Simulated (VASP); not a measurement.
# Nb3C2 (P1) in VASP: single point with PBE

Aim: the single point of Nb3C2 with PBE.

All numbers are computed with VASP 6.6.1; they aren't measurements. Logs are shortened: lines on timing, memory, paths and dates and some standing lists are left out, and cuts for length are marked.

**1. The cell of the first run**

The typed cell holds 10 atoms: a = 4.120 Å, b = 4.367 Å, c = 8.801 Å, α = 99.00°, β = 91.45°, γ = 92.00°.

**2. Single point, PBE**

The input, INCAR:

```
ALGO     = Normal         # electronic algorithm
EDIFF    = 1E-7           # SCF threshold, eV
ENCUT    = 520            # plane-wave cutoff, eV
GGA      = PE             # functional
ISIF     = 2              # what is computed and relaxed
ISMEAR   = 0              # smearing method
LASPH    = True           # aspherical terms in the spheres
LCHARG   = False          # write CHGCAR
LREAL    = False          # projectors in reciprocal space
LWAVE    = False          # write WAVECAR
NBANDS   = 58             # bands
NELM     = 60             # most SCF steps
PREC     = Accurate       # precision mode
SIGMA    = 0.1            # smearing width, eV
```

The input, KPOINTS:

```
k-points
0
Gamma
  4 4 2
```

The input, POSCAR:

```
Nb3C2
1.0
    4.1200997890      0.0000000000      0.0000000000
   -0.1525999335      4.3642480037      0.0000000000
   -0.2232990120     -1.3860556146      8.6886694563
Nb C
6 4
Direct
    0.5332879562      0.8980458545      0.9646329760
    0.5505255094      0.1459105677      0.6062969026
    0.0435612924      0.4079294545      0.0221275755
    0.0671494258      0.5603755919      0.4907984558
    0.0284924330      0.8956034514      0.7618083494
    0.0618692648      0.9861727258      0.2549845038
    0.0327165134      0.9015490192      0.0088299785
    0.0507683468      0.0723816392      0.5148456346
    0.5520546168      0.6425530170      0.6205225916
    0.0795746415      0.4894786787      0.2551530321
```

Potentials or basis: VASP PAW PBE potentials, release 64 (Nb_sv, C).

Started as:

```bash
cat potpaw_PBE.64/Nb_sv/POTCAR potpaw_PBE.64/C/POTCAR > POTCAR
mpirun -np 1 vasp_std > vasp.out
```

OUTCAR:

```text
EDIFF = 1E-7
   ENCUT = 520
   GGA = PE
   ISIF = 2
   ISMEAR = 0
   LASPH = True
   LREAL = False
   NELM = 60
   PREC = Accurate

 ion  position               nearest neighbor table
   1  0.533  0.898  0.965-   7 2.08   7 2.11   5 2.70   5 2.74   3 2.98   3 3.00
   2  0.551  0.146  0.606-   9 2.15   8 2.19   9 2.22   8 2.25   5 2.73   5 2.85   4 3.00   4 3.04

   3  0.044  0.408  0.022-  10 2.03   7 2.18   7 2.19   5 2.94   6 2.96   1 2.98   6 2.99   1 3.00

   4  0.067  0.560  0.491-  10 2.05   8 2.17   8 2.22   9 2.26   9 2.45   5 2.61   6 2.99   6 3.00
                             2 3.00   2 3.04
   5  0.028  0.896  0.762-   7 2.17   8 2.42   9 2.43   4 2.61   1 2.70   2 2.73   1 2.74   2 2.85
                             3 2.94
   6  0.062  0.986  0.255-   7 2.14  10 2.17  10 2.20   8 2.26   3 2.96   3 2.99   4 2.99   4 3.00

   7  0.033  0.902  0.009-   1 2.08   1 2.11   6 2.14   5 2.17   3 2.18   3 2.19
   8  0.051  0.072  0.515-   4 2.17   2 2.19   4 2.22   2 2.25   6 2.26   5 2.42
   9  0.552  0.643  0.621-   2 2.15   2 2.22   4 2.26   5 2.43   4 2.45
  10  0.080  0.489  0.255-   3 2.03   4 2.05   6 2.17   6 2.20

  LATTYP: Found a triclinic cell.
 ALAT       =     5.8981112012
 B/A-ratio  =     0.6985456273
 C/A-ratio  =     1.7665661148
 COS(alpha) =     0.0067853289
 COS(beta)  =     0.4129254304
 COS(gamma) =     0.6726729490

  Lattice vectors:

 A1 = (   3.9674998555,   4.3642480037,   0.0000000000)
 A2 = (   4.1200997890,   0.0000000000,   0.0000000000)
 A3 = (   0.0706990785,   5.7503036183,  -8.6886694563)

Analysis of symmetry for initial positions (statically):
=====================================================================
 Subroutine PRICEL returns:
 Original cell was already a primitive cell.

 Routine SETGRP: Setting up the symmetry group for a
 triclinic supercell.

 Subroutine GETGRP returns: Found  1 space group operations
 (whereof  1 operations were pure point group operations)
 out of a pool of  2 trial point group operations.

The static configuration has the point symmetry C_1 .

Analysis of symmetry for dynamics (positions and initial velocities):
=====================================================================
 Subroutine PRICEL returns:
 Original cell was already a primitive cell.

 Routine SETGRP: Setting up the symmetry group for a
 triclinic supercell.

 Subroutine GETGRP returns: Found  1 space group operations
 (whereof  1 operations were pure point group operations)
 out of a pool of  2 trial point group operations.

The dynamic configuration has the point symmetry C_1 .

 Subroutine INISYM returns: Found  1 space group operations
 (whereof  1 operations are pure point group operations),
 and found     1 'primitive' translations

----------------------------------------------------------------------------------------

                                     Primitive cell

  volume of cell :     156.2322

  direct lattice vectors                    reciprocal lattice vectors
     4.120099789  0.000000000  0.000000000     0.242712568  0.008486668  0.007591550
    -0.152599934  4.364248004  0.000000000     0.000000000  0.229134549  0.036552573
    -0.223299012 -1.386055615  8.688669456     0.000000000  0.000000000  0.115092421

  length of vectors
     4.120099789  4.366915087  8.801362936     0.242979517  0.232031749  0.115092421

  position of ions in fractional coordinates (direct lattice)
     0.533287956  0.898045854  0.964632976
     0.550525509  0.145910568  0.606296903
     0.043561292  0.407929454  0.022127576
     0.067149426  0.560375592  0.490798456
     0.028492433  0.895603451  0.761808349
     0.061869265  0.986172726  0.254984504
     0.032716513  0.901549019  0.008829979
     0.050768347  0.072381639  0.514845635
     0.552054617  0.642553017  0.620522592
     0.079574642  0.489478679  0.255153032

  ion indices of the primitive-cell ions
   primitive index   ion index
                 1           1
                 2           2
                 3           3
                 4           4
                 5           5
                 6           6
                 7           7
                 8           8
                 9           9
                10          10

----------------------------------------------------------------------------------------

 KPOINTS: k-points

Automatic generation of k-mesh.
 Grid dimensions read from file:
 generate k-points for:    4    4    2

 Generating k-lattice:

  Cartesian coordinates                     Fractional coordinates (reciprocal lattice)
     0.060678142  0.002121667  0.001897888     0.250000000  0.000000000  0.000000000
     0.000000000  0.057283637  0.009138143     0.000000000  0.250000000 -0.000000000
     0.000000000  0.000000000  0.057546210     0.000000000  0.000000000  0.500000000

  Length of vectors
     0.060744879  0.058007937  0.057546210

  Shift w.r.t. Gamma in fractional coordinates (k-lattice)
     0.000000000  0.000000000  0.000000000

 Subroutine IBZKPT returns following result:
 ===========================================

 Found     20 irreducible k-points:

 Following reciprocal coordinates:
            Coordinates               Weight
  0.000000  0.000000  0.000000      1.000000
  0.250000  0.000000  0.000000      2.000000
  0.500000  0.000000  0.000000      1.000000
  0.000000  0.250000  0.000000      2.000000
  0.250000  0.250000  0.000000      2.000000
  0.500000  0.250000  0.000000      2.000000
[... 12 lines left out ...]
  0.250000  0.500000  0.500000      2.000000
  0.500000  0.500000  0.500000      1.000000
   k-points           NKPTS =     20   k-points in BZ     NKDIM =     20   number of bands    NBANDS=     58
   number of dos      NEDOS =    301   number of ions     NIONS =     10
   total plane-waves  NPLWV =  71680
   dimension x,y,z NGX =    32 NGY =   32 NGZ =   70
   dimension x,y,z NGXF=    64 NGYF=   64 NGZF=  140
   ions per type =               6   4
   NGX,Y,Z   is equivalent  to a cutoff of  12.91, 12.18, 13.22 a.u.
   NGXF,Y,Z  is equivalent  to a cutoff of  25.82, 24.36, 26.44 a.u.
 SYSTEM =  unknown system
   PREC   = accura    normal or accurate (medium, high low for compatibility)
   ISTART =      0    job   : 0-new  1-cont  2-samecut
   ICHARG =      2    charge: 1-file 2-atom 10-const
   ISPIN  =      1    spin polarized calculation?
   LNONCOLLINEAR =      F non collinear calculations
   LSORBIT =      F    spin-orbit coupling
   LASPH  =      T    aspherical Exc in radial PAW
   ENCUT  =  520.0 eV  38.22 Ry    6.18 a.u.   7.66  8.12 16.36*2*pi/ulx,y,z
   NELM   =     60;   NELMIN=  2; NELMDL= -5     # of ELM steps
   EDIFF  = 0.1E-06   stopping-criterion for ELM
   LREAL  =      F    real-space projection
   EDIFFG = 0.1E-05   stopping-criterion for IOM
   NSW    =      0    number of steps for IOM
   IBRION =     -1    ionic relax: 0-MD 1-quasi-New 2-CG
   NFREE  =      0    steps in history (QN), initial steepest desc. (CG)
   ISIF   =      2    stress and relaxation
   ISYM   =      2    0-nonsym 1-usesym 2-fastsym
   POTIM  = 0.5000    time-step for ionic-motion
   TEBEG  =    0.0;   TEEND  =   0.0 temperature during run
   PSTRESS=    0.0 pullay stress
   NELECT =      94.0000    total number of electrons
   NUPDOWN=      -1.0000    fix difference up-down
   EMIN   =  10.00;   EMAX   =-10.00  energy-range for DOS
   EFERMI =   0.00;   METHOD = LEGACY
   ISMEAR =     0;   SIGMA  =   0.10  broadening in eV -4-tet -1-fermi 0-gaus
   EFERMI_NEDOS =   21; number of points for ismear=-14 and -15
   IALGO  =     38    algorithm
   IMIX   =      4    mixing-type and parameters
     AMIX     =   0.40;   BMIX     =  1.00
     AMIX_MAG =   1.60;   BMIX_MAG =  1.00
  volume/ion in A,a.u.               =      15.62       105.43
  Fermi-wavevector in a.u.,A,eV,Ry     =   1.382061  2.611717 25.988399  1.910093
  Thomas-Fermi vector in A             =   2.506788
   LORBIT       =      0    0 simple, 1 ext, 2 COOP (PROOUT), +10 PAW based schemes
   GGA     = PE    functional components
   LHFCALC =     F    Hartree Fock is set to
   AEXX    =    0.0000 exact exchange contribution
   IVDW    =     0    specifies the selected vdW correction
   LEPSILON=     F    determine dielectric tensor
   LRPA    =     F    only Hartree local field effects (RPA)
 non-spin polarized calculation
 Gauss-broadening in eV      SIGMA  =   0.10
  energy-cutoff  :      520.00
  volume of cell :      156.23
 maximum number of plane-waves:      4228
 NGX is ok and might be reduce to    32

 number of electron      94.0000000 magnetization

 Free energy of the ion-electron system (eV)
  ---------------------------------------------------
  ext. energy  EPLUGINS =         0.00000000
  ---------------------------------------------------
  free energy    TOTEN  =       -95.75366028 eV

  energy without entropy =      -95.72180320  energy(sigma->0) =      -95.73773174

 E-fermi :   8.8017     XC(G=0): -11.4736

 val. band max:        8.7991082751   @ k =   0.5000   0.5000   0.5000
 cond. band min:       8.8167563363   @ k =   0.2500   0.2500   0.5000
 fundamental gap:      0.0176480612
 Fermi energy:         8.8017464439

 k-point     1 :       0.0000    0.0000    0.0000
  band No.  band energies     occupation
      1     -46.4409      2.00000
      2     -46.3739      2.00000
      3     -46.3145      2.00000
      4     -46.1327      2.00000
      5     -46.0200      2.00000
      6     -45.8830      2.00000
[... 50 lines left out ...]
     57      11.5271      0.00000
     58      11.7601      0.00000

 k-point     2 :       0.2500    0.0000    0.0000
  band No.  band energies     occupation
      1     -46.4254      2.00000
      2     -46.3725      2.00000
      3     -46.3245      2.00000
      4     -46.1137      2.00000
      5     -46.0144      2.00000
      6     -45.9130      2.00000
[... 50 lines left out ...]
     57      11.1631      0.00000
     58      11.4496      0.00000

 k-point     3 :       0.5000    0.0000    0.0000
  band No.  band energies     occupation
      1     -46.4066      2.00000
      2     -46.3684      2.00000
      3     -46.3407      2.00000
      4     -46.0917      2.00000
      5     -45.9869      2.00000
      6     -45.9679      2.00000
[... 972 lines left out ...]
      3     -46.3689      2.00000
      4     -46.0950      2.00000
      5     -46.0371      2.00000
      6     -45.9121      2.00000
[... 50 lines left out ...]
     57      11.5675      0.00000
     58      11.7287      0.00000

 k-point    20 :       0.5000    0.5000    0.5000
  band No.  band energies     occupation
      1     -46.3734      2.00000
      2     -46.3692      2.00000
      3     -46.3675      2.00000
      4     -46.0935      2.00000
      5     -45.9881      2.00000
      6     -45.9691      2.00000
[... 50 lines left out ...]
     57      11.3332      0.00000
     58      11.6938      0.00000

------------------------ aborting loop because EDIFF is reached ----------------------------------------

  FORCE on cell =-STRESS in cart. coord.  units (eV):
  Direction    XX          YY          ZZ          XY          YZ          ZX
  --------------------------------------------------------------------------------------
  -------------------------------------------------------------------------------------
  Total        0.6622236      1.1790618      1.3461236     -0.1679224     -0.2752062     -0.0317015
  in kB        6.7911731     12.0914041     13.8046402     -1.7220624     -2.8222692     -0.3251027
  external PRESSURE =      10.8957391 kB  Pullay stress =       0.0000000 kB

 VOLUME and BASIS-vectors are now :
 -----------------------------------------------------------------------------
  energy-cutoff  :      520.00
  volume of cell :      156.23
      direct lattice vectors                 reciprocal lattice vectors
     4.120099789  0.000000000  0.000000000     0.242712568  0.008486668  0.007591550
    -0.152599934  4.364248004  0.000000000     0.000000000  0.229134549  0.036552573
    -0.223299012 -1.386055615  8.688669456     0.000000000  0.000000000  0.115092421

 POSITION                                       TOTAL-FORCE (eV/Angst)
 -----------------------------------------------------------------------------------
      1.84476      2.58226      8.38138         0.013028     -0.107064      0.349873
      2.11057     -0.20357      5.26791         0.384394      0.109430      0.050486
      0.11229      1.74964      0.19226        -0.080937     -0.117653     -0.087202
      0.08155      1.76534      4.26439         0.157745     -0.139505     -0.731601
     -0.18939      2.85273      6.61910        -0.022668      0.476436      0.058775
      0.04748      3.95048      2.21548        -0.035066     -0.038223     -0.112037
     -0.00475      3.92234      0.07672         0.096890     -0.069223      0.102804
      0.08316     -0.39771      4.47332        -0.286421     -0.091004     -0.141012
      2.03790      1.94418      5.39152        -0.080134     -0.027769      0.324922
      0.19619      1.78255      2.21694        -0.146829      0.004576      0.184993
 -----------------------------------------------------------------------------------
    total drift:                                0.000253      0.000307      0.000471

  FREE ENERGIE OF THE ION-ELECTRON SYSTEM (eV)
  ---------------------------------------------------
  free  energy   TOTEN  =       -95.7536602786 eV

  energy  without entropy=      -95.7218031986  energy(sigma->0) =      -95.73773174
```

It took 2.1 min on 1 thread of Intel Xeon 6975P-C (Granite Rapids), shared host; peak memory 0.32 GiB.

Results:

| Quantity | Value |
| --- | --- |
| Free energy | -95.7537 eV |
| Pressure | 1.1 GPa |
| Largest force | 0.761 eV/Å |
| Band gap on the k mesh | zero (bands 47 and 48 overlap by 0.53 eV) |

Forces on the atoms (eV/Å):
```
Nb   0.013 -0.107  0.350
Nb   0.384  0.109  0.050
Nb  -0.081 -0.118 -0.087
Nb   0.158 -0.140 -0.732
Nb  -0.023  0.476  0.059
Nb  -0.035 -0.038 -0.112
C    0.097 -0.069  0.103
C   -0.286 -0.091 -0.141
C   -0.080 -0.028  0.325
C   -0.147  0.005  0.185
```

Levels at points of the mesh, in eV from the Fermi level:
```
           k point  band 44  band 45  band 46  band 47  band 48  band 49  band 50  band 51
(0.00, 0.00, 0.00)    -1.35    -1.16    -0.75    -0.57     0.27     0.60     0.71     0.82
(0.50, 0.00, 0.00)    -1.27    -1.17    -0.99    -0.49     0.06     0.64     1.06     1.10
(0.00, 0.50, 0.00)    -1.21    -1.05    -0.78     0.32     0.49     1.14     1.33     1.46
(0.50, 0.50, 0.00)    -0.74    -0.49    -0.18     0.15     0.41     0.77     0.87     1.15
(0.00, 0.00, 0.50)    -1.43    -1.26    -0.71    -0.42     0.13     0.42     0.62     1.04
(0.50, 0.00, 0.50)    -1.30    -0.98    -0.84    -0.24     0.10     0.74     0.84     1.02
(0.00, 0.50, 0.50)    -1.20    -0.96    -0.79     0.39     0.57     1.09     1.24     1.44
(0.50, 0.50, 0.50)    -0.74    -0.61     0.00     0.16     0.37     0.58     0.89     0.94
```

Caveat: the k points lie up to 0.38 Å⁻¹ apart, too coarse for converged energies and pressures of a metal.
